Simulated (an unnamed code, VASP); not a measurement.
## Cu in VASP and in the unnamed code

```
Cu
1.0
     3.94439    0.00000    0.00000
    -1.97219    3.41594    0.00000
     0.00000    0.00000    2.36796
Cu
3
Direct
  0.00000 0.00000 0.00000
  0.33333 0.66667 0.50000
  0.66667 0.33333 0.50000
```

Alike in both runs: task single point; functional LDA; k mesh 10 × 10 × 15; occupations fermi-dirac, width 0.1 eV; no spin polarisation.

|  | VASP | unnamed code |
| --- | --- | --- |
| version | VASP 6.6.1 | unnamed code |
| potentials or method | VASP PAW LDA potentials, release 64 (Cu_sv_GW) | plane waves (420 eV) with PAW, scalar-relativistic |
| plane-wave cutoff (eV) | 820 | 420 |
| valence electrons in the cell | 57 | 57 |

The unnamed code gave:

| Item | Value |
| --- | --- |
| pressure (GPa) | 8.2 |
| traceless stress, the component that is largest in VASP (GPa) | -0.09 |

Problem. What did VASP give for the same quantities?

Solution. Pressure (GPa): 7.9; traceless stress, the component that is largest in VASP (GPa): -0.11.

The unnamed code warns that its potentials were made for another functional, while VASP's fit it. LDA's correlation is that of Perdew and Zunger in VASP and of Perdew and Wang (1992) in the unnamed code.

How long it took:

- unnamed code: 2.3 s of wall time on 2 threads of an Arm Neoverse V2.

Each run was timed once on a shared host, so it is rough. A time includes anything else that the run computed. The unnamed code was a development build.
